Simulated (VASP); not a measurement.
# AlGa2As3 (P6_3mc) in VASP: a series of runs

The runs below take AlGa2As3 through single point, relaxation of cell and atoms, with PBE.

All numbers are computed with VASP 6.6.1; they aren't measurements. Logs are shortened: lines on timing, memory, paths and dates and some standing lists are left out, and cuts for length are marked.

## Step 1: The cell of the first run

Symmetry: P6_3mc, No. 186, hexagonal system. Conventional cell: a = 3.872 Å, b = 3.872 Å, c = 19.155 Å, α = 90.00°, β = 90.00°, γ = 120.00°. Al (site symmetry 3m) has 4 As at 2.38 to 2.39 Å within 3.1 Å. Ga (site symmetry 3m) has 4 As at 2.38 to 2.39 Å within 3.1 Å. Within 3.1 Å of Ga (site symmetry 3m) lie 4 As at 2.38 to 2.39 Å. As (site symmetry 3m) has 4 Ga at 2.38 to 2.39 Å within 3.1 Å. Within 3.1 Å of As (site symmetry 3m) lie 3 Ga at 2.38 Å and 1 Al at 2.39 Å. As (site symmetry 3m) has 3 Al at 2.38 Å and 1 Ga at 2.39 Å within 3.1 Å.

## Step 2: Single point, PBE

INCAR reads:

```
SYSTEM = AlGa2As3
PREC = Accurate
ENCUT = 520
EDIFF = 1E-7
ISMEAR = 0
SIGMA = 0.1
LREAL = .FALSE.
LASPH = .TRUE.
NELM = 80
ALGO = Normal
ISIF = 2
LWAVE = .FALSE.
LCHARG = .FALSE.
GGA = PE
NBANDS = 56
```

KPOINTS reads:

```
Automatic mesh
0
G
  6 6 1
  0 0 0
```

POSCAR reads:

```
AlGa2As3
1.0
    3.8716371600      0.0000000000      0.0000000000
   -1.9358185800      3.3529361400      0.0000000000
    0.0000000000      0.0000000000     19.1549628900
Al Ga As
2 4 6
Direct
    0.3333333300      0.6666666700      0.3333280300
    0.6666666700      0.3333333300      0.8333280300
    0.3333333300      0.6666666700      0.6666613600
    0.3333333300      0.6666666700      0.9999947000
    0.6666666700      0.3333333300      0.1666613600
    0.6666666700      0.3333333300      0.4999947000
    0.3333333300      0.6666666700      0.1246719700
    0.3333333300      0.6666666700      0.4580053000
    0.3333333300      0.6666666700      0.7913386300
    0.6666666700      0.3333333300      0.2913386300
    0.6666666700      0.3333333300      0.6246719700
    0.6666666700      0.3333333300      0.9580053000
```

Potentials or basis: VASP PAW PBE potentials, release 64 (Al, Ga_d, As).

Launch:

```sh
cat potpaw_PBE.64/Al/POTCAR potpaw_PBE.64/Ga_d/POTCAR potpaw_PBE.64/As/POTCAR > POTCAR
mpirun -np 1 vasp_std > vasp.out
```

OUTCAR:

```text
SYSTEM = AlGa2As3
   PREC = Accurate
   ENCUT = 520
   EDIFF = 1E-7
   ISMEAR = 0
   LREAL = .FALSE.
   LASPH = .TRUE.
   NELM = 80
   ISIF = 2
   GGA = PE

 ion  position               nearest neighbor table
   1  0.333  0.667  0.333-  10 2.38  10 2.38  10 2.38   8 2.39
   2  0.667  0.333  0.833-   9 2.38   9 2.38   9 2.38  12 2.39
   3  0.333  0.667  0.667-  11 2.38  11 2.38  11 2.38   9 2.39
   4  0.333  0.667  1.000-  12 2.38  12 2.38  12 2.38   7 2.39
   5  0.667  0.333  0.167-   7 2.38   7 2.38   7 2.38  10 2.39
   6  0.667  0.333  0.500-   8 2.38   8 2.38   8 2.38  11 2.39
   7  0.333  0.667  0.125-   5 2.38   5 2.38   5 2.38   4 2.39
   8  0.333  0.667  0.458-   6 2.38   6 2.38   6 2.38   1 2.39
   9  0.333  0.667  0.791-   2 2.38   2 2.38   2 2.38   3 2.39
  10  0.667  0.333  0.291-   1 2.38   1 2.38   1 2.38   5 2.39
  11  0.667  0.333  0.625-   3 2.38   3 2.38   3 2.38   6 2.39
  12  0.667  0.333  0.958-   4 2.38   4 2.38   4 2.38   2 2.39

  LATTYP: Found a hexagonal cell.
 ALAT       =     3.8716371600
 C/A-ratio  =     4.9475098255

  Lattice vectors:

 A1 = (   3.8716371600,   0.0000000000,   0.0000000000)
 A2 = (  -1.9358185800,   3.3529361400,   0.0000000000)
 A3 = (   0.0000000000,   0.0000000000,  19.1549628900)

Analysis of symmetry for initial positions (statically):
=====================================================================
 Subroutine PRICEL returns:
 Original cell was already a primitive cell.

 Routine SETGRP: Setting up the symmetry group for a
 hexagonal supercell.

 Subroutine GETGRP returns: Found 12 space group operations
 (whereof  6 operations were pure point group operations)
 out of a pool of 24 trial point group operations.

The static configuration has the point symmetry C_3v.
 The point group associated with its full space group is C_6v.

Analysis of symmetry for dynamics (positions and initial velocities):
=====================================================================
 Subroutine PRICEL returns:
 Original cell was already a primitive cell.

 Routine SETGRP: Setting up the symmetry group for a
 hexagonal supercell.

 Subroutine GETGRP returns: Found 12 space group operations
 (whereof  6 operations were pure point group operations)
 out of a pool of 24 trial point group operations.

The dynamic configuration has the point symmetry C_3v.
 The point group associated with its full space group is C_6v.

 Subroutine INISYM returns: Found 12 space group operations
 (whereof  6 operations are pure point group operations),
 and found     1 'primitive' translations

----------------------------------------------------------------------------------------

                                     Primitive cell

  volume of cell :     248.6573

  direct lattice vectors                    reciprocal lattice vectors
     3.871637160  0.000000000  0.000000000     0.258288667  0.149123031  0.000000000
    -1.935818580  3.352936140  0.000000000     0.000000000  0.298246062  0.000000000
     0.000000000  0.000000000 19.154962890     0.000000000  0.000000000  0.052205792

  length of vectors
     3.871637160  3.871637165 19.154962890     0.298246062  0.298246062  0.052205792

  position of ions in fractional coordinates (direct lattice)
     0.333333330  0.666666670  0.333328030
     0.666666670  0.333333330  0.833328030
     0.333333330  0.666666670  0.666661360
     0.333333330  0.666666670  0.999994700
     0.666666670  0.333333330  0.166661360
     0.666666670  0.333333330  0.499994700
     0.333333330  0.666666670  0.124671970
     0.333333330  0.666666670  0.458005300
     0.333333330  0.666666670  0.791338630
     0.666666670  0.333333330  0.291338630
     0.666666670  0.333333330  0.624671970
     0.666666670  0.333333330  0.958005300

  ion indices of the primitive-cell ions
   primitive index   ion index
                 1           1
                 2           2
                 3           3
                 4           4
                 5           5
                 6           6
                 7           7
                 8           8
                 9           9
                10          10
                11          11
                12          12

----------------------------------------------------------------------------------------

 KPOINTS: Automatic mesh

Automatic generation of k-mesh.
 Grid dimensions read from file:
 generate k-points for:    6    6    1

 Generating k-lattice:

  Cartesian coordinates                     Fractional coordinates (reciprocal lattice)
     0.043048111  0.024853839  0.000000000     0.166666667  0.000000000  0.000000000
     0.000000000  0.049707677  0.000000000     0.000000000  0.166666667  0.000000000
     0.000000000  0.000000000  0.052205792     0.000000000  0.000000000  1.000000000

  Length of vectors
     0.049707677  0.049707677  0.052205792

  Shift w.r.t. Gamma in fractional coordinates (k-lattice)
     0.000000000  0.000000000  0.000000000

[... 75 lines left out ...]
  ext. energy  EPLUGINS =         0.00000000
  ---------------------------------------------------
  free energy    TOTEN  =       -50.53089462 eV

  energy without entropy =      -50.53089462  energy(sigma->0) =      -50.53089462

 E-fermi :   5.3463     XC(G=0):  -9.7797

 val. band max:        4.8887243800   @ k =   0.0000   0.0000   0.0000
 cond. band min:       5.9387231932   @ k =   0.5000   0.0000   0.0000
 fundamental gap:      1.0499988132
 Fermi energy:         5.3463258628

 k-point     1 :       0.0000    0.0000    0.0000
  band No.  band energies     occupation
      1     -10.1735      2.00000
      2     -10.1728      2.00000
      3     -10.1167      2.00000
      4     -10.1152      2.00000
      5     -10.0804      2.00000
      6     -10.0804      2.00000
[... 48 lines left out ...]
     55       8.9755      0.00000
     56       8.9917      0.00000

 k-point     2 :       0.1667    0.0000    0.0000
  band No.  band energies     occupation
      1     -10.1830      2.00000
      2     -10.1823      2.00000
      3     -10.1273      2.00000
      4     -10.1245      2.00000
      5     -10.0901      2.00000
      6     -10.0877      2.00000
[... 48 lines left out ...]
     55       9.3333      0.00000
     56       9.6285      0.00000

 k-point     3 :       0.3333    0.0000    0.0000
  band No.  band energies     occupation
      1     -10.2049      2.00000
      2     -10.2047      2.00000
      3     -10.1661      2.00000
      4     -10.1653      2.00000
      5     -10.0820      2.00000
      6     -10.0805      2.00000
[... 48 lines left out ...]
     55       9.5834      0.00000
     56       9.8643      0.00000

 k-point     4 :       0.5000    0.0000    0.0000
  band No.  band energies     occupation
      1     -10.2162      2.00000
      2     -10.2161      2.00000
      3     -10.1859      2.00000
      4     -10.1857      2.00000
      5     -10.0759      2.00000
      6     -10.0748      2.00000
[... 48 lines left out ...]
     55       8.7344      0.00000
     56       9.4221      0.00000

 k-point     5 :       0.1667    0.1667    0.0000
  band No.  band energies     occupation
      1     -10.1975      2.00000
      2     -10.1972      2.00000
      3     -10.1537      2.00000
      4     -10.1525      2.00000
      5     -10.0854      2.00000
      6     -10.0837      2.00000
[... 48 lines left out ...]
     55       9.3894      0.00000
     56       9.4474      0.00000

 k-point     6 :       0.3333    0.1667    0.0000
  band No.  band energies     occupation
      1     -10.2111      2.00000
      2     -10.2111      2.00000
      3     -10.1805      2.00000
      4     -10.1802      2.00000
      5     -10.0754      2.00000
      6     -10.0745      2.00000
[... 48 lines left out ...]
     55       9.5584      0.00000
     56       9.7059      0.00000

 k-point     7 :       0.3333    0.3333    0.0000
  band No.  band energies     occupation
      1     -10.2111      2.00000
      2     -10.2111      2.00000
      3     -10.1849      2.00000
      4     -10.1849      2.00000
      5     -10.0708      2.00000
      6     -10.0708      2.00000
[... 48 lines left out ...]
     55      11.2289      0.00000
     56      11.5073      0.00000

------------------------ aborting loop because EDIFF is reached ----------------------------------------

  FORCE on cell =-STRESS in cart. coord.  units (eV):
  Direction    XX          YY          ZZ          XY          YZ          ZX
  --------------------------------------------------------------------------------------
  -------------------------------------------------------------------------------------
  Total       17.8372292     17.8372293     17.5837096      0.0000000      0.0000000     -0.0000000
  in kB      114.9308794    114.9308798    113.2973724      0.0000000      0.0000000     -0.0000000
  external PRESSURE =     114.3863772 kB  Pullay stress =       0.0000000 kB

 VOLUME and BASIS-vectors are now :
 -----------------------------------------------------------------------------
  energy-cutoff  :      520.00
  volume of cell :      248.66
      direct lattice vectors                 reciprocal lattice vectors
     3.871637160  0.000000000  0.000000000     0.258288667  0.149123031  0.000000000
    -1.935818580  3.352936140  0.000000000     0.000000000  0.298246062  0.000000000
     0.000000000  0.000000000 19.154962890     0.000000000  0.000000000  0.052205792

 POSITION                                       TOTAL-FORCE (eV/Angst)
 -----------------------------------------------------------------------------------
     -0.00000      2.23529      6.38489        -0.000000      0.000000     -0.031821
      1.93582      1.11765     15.96237         0.000000     -0.000000     -0.031821
     -0.00000      2.23529     12.76987         0.000000     -0.000000      0.058800
     -0.00000      2.23529     19.15486        -0.000000     -0.000000      0.101792
      1.93582      1.11765      3.19239        -0.000000      0.000000      0.058800
      1.93582      1.11765      9.57738         0.000000      0.000000      0.101792
     -0.00000      2.23529      2.38809         0.000000     -0.000000     -0.053013
     -0.00000      2.23529      8.77307         0.000000      0.000000     -0.103693
     -0.00000      2.23529     15.15806        -0.000000     -0.000000      0.027935
      1.93582      1.11765      5.58058        -0.000000      0.000000      0.027935
      1.93582      1.11765     11.96557        -0.000000     -0.000000     -0.053013
      1.93582      1.11765     18.35056        -0.000000     -0.000000     -0.103693
 -----------------------------------------------------------------------------------
    total drift:                                0.000001     -0.000004     -0.002123

  FREE ENERGIE OF THE ION-ELECTRON SYSTEM (eV)
  ---------------------------------------------------
  free  energy   TOTEN  =       -50.5308946194 eV

  energy  without entropy=      -50.5308946194  energy(sigma->0) =      -50.53089462
```

It took 3.4 min on 1 thread of Intel Xeon 8481C, shared host; peak memory 0.39 GiB.

What came out:

* Free energy: -50.5309 eV
* Pressure: 11.4 GPa
* Largest force: 0.104 eV/Å
* Band gap on the k mesh: 1.05 eV (least direct gap 1.22 eV)

Forces in eV/Å, atoms in the order of the input:
```
Al   0.000  0.000 -0.032
Al   0.000  0.000 -0.032
Ga   0.000  0.000  0.059
Ga   0.000  0.000  0.102
Ga   0.000  0.000  0.059
Ga   0.000  0.000  0.102
As   0.000  0.000 -0.053
As   0.000  0.000 -0.104
As   0.000  0.000  0.028
As   0.000  0.000  0.028
As   0.000  0.000 -0.053
As   0.000  0.000 -0.104
```

Caveat: the cell stands under pressure.

## Step 3: Single point, PBE

This run uses another cell than the first one, of 23.50 Å³/atom.

INCAR reads:

```
SYSTEM = AlGa2As3
PREC     = Accurate       ! precision mode
ENCUT    = 520            ! plane-wave cutoff, eV
EDIFF    = 1E-7           ! SCF threshold, eV
ISMEAR   = 0              ! smearing method
SIGMA    = 0.1            ! smearing width, eV
LREAL    = .False.        ! projectors in reciprocal space
LASPH    = .True.         ! aspherical terms in the spheres
NELM     = 60             ! most SCF steps
ALGO     = Normal         ! electronic algorithm
ISIF     = 2              ! what is computed and relaxed
LWAVE    = .False.        ! write WAVECAR
LCHARG   = .True.         ! write CHGCAR
GGA      = PE             ! functional
LELF     = .True.         ! ELF
LVHAR    = .True.       
NBANDS   = 56             ! bands
```

KPOINTS reads:

```
regular mesh
0
Gamma
  6 6 1
  0 0 0
```

POSCAR reads:

```
AlGa2As3
1.0
    4.0409122560      0.0000000000      0.0000000000
   -2.0204561280      3.4995326682      0.0000000000
    0.0000000000      0.0000000000     19.9386178590
Al Ga As
2 4 6
Direct
    0.3333333333      0.6666666667      0.3328810787
    0.6666666667      0.3333333333      0.8328810787
    0.3333333333      0.6666666667      0.6668559453
    0.3333333333      0.6666666667      0.9999608427
    0.6666666667      0.3333333333      0.1668559453
    0.6666666667      0.3333333333      0.4999608427
    0.3333333333      0.6666666667      0.1248158050
    0.3333333333      0.6666666667      0.4576778069
    0.3333333333      0.6666666667      0.7918085114
    0.6666666667      0.3333333333      0.2918085114
    0.6666666667      0.3333333333      0.6248158050
    0.6666666667      0.3333333333      0.9576778069
```

Potentials or basis: VASP PAW PBE potentials, release 64 (Al, Ga_d, As).

Launch:

```sh
cat potpaw_PBE.64/Al/POTCAR potpaw_PBE.64/Ga_d/POTCAR potpaw_PBE.64/As/POTCAR > POTCAR
mpirun -np 1 vasp_std > vasp.out
```

Run time: 4.8 min. Hardware: 1 thread of Intel Xeon 8481C, shared host; peak memory 0.39 GiB.

Results (log left out):

```
Free energy            : -51.6539 eV
Pressure               : 0.5 GPa
Largest force          : 0.021 eV/Å
Band gap on the k mesh : 0.56 eV
```

Forces on the atoms (eV/Å):
```
Al   0.000  0.000  0.009
Al   0.000  0.000  0.009
Ga   0.000  0.000  0.007
Ga   0.000  0.000  0.014
Ga   0.000  0.000  0.007
Ga   0.000  0.000  0.014
As   0.000  0.000 -0.007
As   0.000  0.000 -0.021
As   0.000  0.000 -0.003
As   0.000  0.000 -0.003
As   0.000  0.000 -0.007
As   0.000  0.000 -0.021
```

Levels at points of the mesh, in eV from the valence-band top:
```
           k point  band 41  band 42  band 43  band 44  band 45  band 46  band 47  band 48
(0.00, 0.00, 0.00)    -0.25    -0.18     0.00     0.00     0.56     0.87     1.08     1.72
(0.50, 0.00, 0.00)    -1.60    -1.58    -1.50    -1.09     1.02     1.32     1.61     1.67
```

Caveat: semilocal functionals underestimate gaps, and a narrow one can read as zero.

## Step 4: Relaxation of cell and atoms, PBE

INCAR reads:

```
PREC = Accurate ; ENCUT = 600
EDIFF = 1E-6 ; ISMEAR = 0
SIGMA = 0.1 ; LREAL = False
LASPH = True ; NELM = 60
ALGO = Normal ; ISIF = 3
LWAVE = False ; LCHARG = False
GGA = PE ; IBRION = 2
NSW = 90 ; EDIFFG = -0.04
```

KPOINTS reads:

```
regular mesh
0
Gamma
  6 6 1
```

POSCAR reads:

```
AlGa2As3
1.0
    3.8716371600      0.0000000000      0.0000000000
   -1.9358185800      3.3529361400      0.0000000000
    0.0000000000      0.0000000000     19.1549628900
Al Ga As
2 4 6
Direct
    0.3333333300      0.6666666700      0.3333280300
    0.6666666700      0.3333333300      0.8333280300
    0.3333333300      0.6666666700      0.6666613600
    0.3333333300      0.6666666700      0.9999947000
    0.6666666700      0.3333333300      0.1666613600
    0.6666666700      0.3333333300      0.4999947000
    0.3333333300      0.6666666700      0.1246719700
    0.3333333300      0.6666666700      0.4580053000
    0.3333333300      0.6666666700      0.7913386300
    0.6666666700      0.3333333300      0.2913386300
    0.6666666700      0.3333333300      0.6246719700
    0.6666666700      0.3333333300      0.9580053000
```

Launch:

```sh
cat potpaw_PBE.64/Al/POTCAR potpaw_PBE.64/Ga_d/POTCAR potpaw_PBE.64/As/POTCAR > POTCAR
mpirun -np 1 vasp_std > vasp.out
```

Wall time 17 min (1 thread of Intel Xeon 8481C, shared host); peak memory 0.5 GiB.

The run converged. Its results:

```yaml
Free_energy: -51.6537 eV
Relaxed_volume: 23.62 Å³/atom
Relaxed_cell: a = 4.045 Å, b = 4.045 Å, c = 20.003 Å, α = 90.00°, β = 90.00°, γ = 120.00°
Space_group_after_relaxing_to_0.1_Å: P6_3mc (No. 186)
Energy_gained_by_relaxing: 93.6 meV/atom
Ionic_steps: 5
Pressure_after_relaxing: 0.2 GPa
Largest_force_after_relaxing: 0.035 eV/Å
Band_gap_on_the_k_mesh: 0.52 eV
```

Forces on the atoms (eV/Å):
```
Al   0.000  0.000 -0.031
Al   0.000  0.000 -0.031
Ga   0.000  0.000  0.018
Ga   0.000  0.000 -0.009
Ga   0.000  0.000  0.018
Ga   0.000  0.000 -0.009
As   0.000  0.000  0.016
As   0.000  0.000 -0.028
As   0.000  0.000  0.035
As   0.000  0.000  0.035
As   0.000  0.000  0.016
As   0.000  0.000 -0.028
```

Stress tensor (GPa, compression positive):
```
0.20 0.00 0.00
0.00 0.20 0.00
0.00 0.00 0.09
```

The path:
| step | energy change (eV) | largest force (eV/Å) | pressure (GPa) | volume (Å³) |
| --- | --- | --- | --- | --- |
| 1 | 0.0000 | 0.1037 | 11.42 | 248.66 |
| 2 | -0.8482 | 0.1115 | -3.75 | 305.69 |
| 3 | -1.1228 | 0.0881 | -0.03 | 284.19 |
| 4 | -1.1223 | 0.0865 | 0.21 | 283.45 |
| 5 | -1.1233 | 0.0349 | 0.17 | 283.49 |

Final structure:
```cif
data_structure
_symmetry_space_group_name_H-M 'P 1'
_symmetry_Int_Tables_number 1
_cell_length_a 4.0454
_cell_length_b 4.0454
_cell_length_c 20.0025
_cell_angle_alpha 90.000
_cell_angle_beta 90.000
_cell_angle_gamma 120.000
_cell_volume 283.49
loop_
_atom_site_label
_atom_site_type_symbol
_atom_site_fract_x
_atom_site_fract_y
_atom_site_fract_z
_atom_site_occupancy
Al1 Al 0.33333 0.66667 0.33312 1
Al2 Al 0.66667 0.33333 0.83312 1
Ga1 Ga 0.33333 0.66667 0.66674 1
Ga2 Ga 0.33333 0.66667 0.00013 1
Ga3 Ga 0.66667 0.33333 0.16674 1
Ga4 Ga 0.66667 0.33333 0.50013 1
As1 As 0.33333 0.66667 0.12466 1
As2 As 0.33333 0.66667 0.45778 1
As3 As 0.33333 0.66667 0.79158 1
As4 As 0.66667 0.33333 0.29158 1
As5 As 0.66667 0.33333 0.62466 1
As6 As 0.66667 0.33333 0.95778 1
```

Levels at points of the mesh, in eV from the valence-band top:
```csv
k point,band 42,band 43,band 44,band 45,band 46,band 47
"(0.00, 0.00, 0.00)",-0.20,0.00,0.00,0.52,0.87,1.07
"(0.50, 0.00, 0.00)",-1.56,-1.49,-1.08,1.01,1.32,1.61
```

Caveat: semilocal functionals underestimate gaps, and a narrow one can read as zero. A k mesh can miss the band edges.

## Step 5: Overview

```tsv
task	cell	cutoff (eV)	gap on the mesh (eV)	pressure (GPa)	largest force (eV/Å)
single point	a = 3.872, b = 3.872, c = 19.155 Å, angles 90.0, 90.0, 120.0°, 12 atoms, atomic positions A	520	1.05	11.4	0.10
single point	a = 4.041, b = 4.041, c = 19.939 Å, angles 90.0, 90.0, 120.0°, 12 atoms, atomic positions B	520	0.56	0.5	0.02
relaxation of cell and atoms	relaxed from a = 3.872, b = 3.872, c = 19.155 Å, angles 90.0, 90.0, 120.0°, 12 atoms, atomic positions A	600	0.52	0.2	0.03
```

Alike in all rows: level PBE; potentials or basis VASP PAW PBE potentials, release 64 (Al, Ga_d, As); no spin polarisation; k mesh 6 × 6 × 1; smearing gaussian 0.1 eV.

Caveats: semilocal functionals underestimate gaps, and a narrow one can read as zero (at least some runs); the cell stands under pressure (at least some runs).

Total energies depend on the potentials used, so only differences within one code and one set of settings carry meaning.
